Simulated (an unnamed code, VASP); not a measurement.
This is a calculation of TiO2 for the unnamed code.

File input.yaml:

```yaml
crystal:
  lattice:
    - [6.1535771931, -1.8834685, 0.0]
    - [6.1535771931, 1.8834685, 0.0]
    - [-1.9283261078, 0.0, 6.3289668713]
  atoms:
    - { symbol: Ti, position: [0.900071, 0.900071, 0.289602] }
    - { symbol: Ti, position: [0.195286, 0.195286, 0.283762] }
    - { symbol: Ti, position: [0.099929, 0.099929, 0.710398] }
    - { symbol: Ti, position: [0.804714, 0.804714, 0.716238] }
    - { symbol: O, position: [0.361931, 0.361931, 0.293397] }
    - { symbol: O, position: [0.2634885, 0.2634885, 0.6525] }
    - { symbol: O, position: [0.8671885, 0.8671885, 0.995291] }
    - { symbol: O, position: [0.7365115, 0.7365115, 0.3475] }
    - { symbol: O, position: [0.9416475, 0.9416475, 0.630021] }
    - { symbol: O, position: [0.1328115, 0.1328115, 0.004709] }
    - { symbol: O, position: [0.638069, 0.638069, 0.706603] }
    - { symbol: O, position: [0.0583525, 0.0583525, 0.369979] }
hamiltonian:
  xc: r2scan
  pseudopotentials: { kind: paw }
kpoints:
  mp_grid: { grid: [8, 8, 4] }
scf:
  occupations: { method: fermi_dirac, width: 0.05 }
output:
  forces: true
  stress: true
  eigenvalues: true
```

Potentials or basis: unnamed-code PAW.

Run with:

```bash
$ dft run input.yaml --threads 2 --pin off --max-ram 5120MiB --backend cpu --events-out ev --progress --plain --runs-dir out
```

**Question.** Translate it to VASP 6.6.1. Potentials there: VASP PAW PBE potentials, release 64 (Ti_sv, O).

**Answer.** As run (the cutoff follows the program's own potentials):

POSCAR

```
TiO2
1.0
    6.1535771931     -1.8834685000      0.0000000000
    6.1535771931      1.8834685000      0.0000000000
   -1.9283261078      0.0000000000      6.3289668713
Ti O
4 8
Direct
    0.9000710000      0.9000710000      0.2896020000
    0.1952860000      0.1952860000      0.2837620000
    0.0999290000      0.0999290000      0.7103980000
    0.8047140000      0.8047140000      0.7162380000
    0.3619310000      0.3619310000      0.2933970000
    0.2634885000      0.2634885000      0.6525000000
    0.8671885000      0.8671885000      0.9952910000
    0.7365115000      0.7365115000      0.3475000000
    0.9416475000      0.9416475000      0.6300210000
    0.1328115000      0.1328115000      0.0047090000
    0.6380690000      0.6380690000      0.7066030000
    0.0583525000      0.0583525000      0.3699790000
```

File INCAR.step1:

```
  PREC = Accurate
  ENCUT = 520
  ISMEAR = -1
  SIGMA = 0.05
  LREAL = F
  LASPH = T
  NELM = 80
  NBANDS = 60
  GGA = PE
  ALGO = Normal
  EDIFF = 1E-4
  LWAVE = T
  LCHARG = F
  KPAR = 4
```

The input INCAR.step2:

```
  PREC = Accurate
  ENCUT = 520
  EDIFF = 1E-7
  ISMEAR = -1
  SIGMA = 0.05
  LREAL = F
  LASPH = T
  NELM = 80
  ALGO = Normal
  ISIF = 2
  LWAVE = F
  LCHARG = T
  METAGGA = R2SCAN
  LMIXTAU = T
  LVHAR = T
  NBANDS = 60
  ISTART = 1
  KPAR = 4
```

KPOINTS

```
regular mesh
0
Gamma
  8 8 4
```

Potentials or basis: VASP PAW PBE potentials, release 64 (Ti_sv, O).

Command:

```console
$ cat potpaw_PBE.64/Ti_sv/POTCAR potpaw_PBE.64/O/POTCAR > POTCAR
$ cp INCAR.step1 INCAR
$ mpirun -np 4 vasp_std > vasp.out
$ cp INCAR.step2 INCAR
$ mpirun -np 4 vasp_std > vasp.out
```

Both were run:

|  | VASP | unnamed code | unnamed code less VASP |
| --- | --- | --- | --- |
| gap on the k mesh at the Fermi level (eV) | 3.13 | 3.11 | -0.019 |
| least direct gap on the mesh (eV) | 3.32 | 3.30 | -0.021 |
| pressure (GPa) | -4.6 | -5.6 | -1.05 |
| traceless stress, the component that is largest in VASP (GPa) | -0.41 | -0.43 | -0.021 |
| rms of the force components (eV/Å) | 0.053 | 0.086 | +0.0324 |

VASP's potentials were made for PBE, not for r2SCAN. Atom by atom the forces differ by 0.045 eV/Å (rms over components).

Time and hardware:

- unnamed code: 33 s of wall time on 2 threads of an AMD EPYC 7B13 (Zen 3), started by `dft run input.yaml --threads 2 --pin off --max-ram 5120MiB --backend cpu --events-out ev --progress --plain --runs-dir out`.

Each run was timed once on a host shared with other jobs, which can slow it. A run may also have computed things that aren't shown. The unnamed code was a development build.
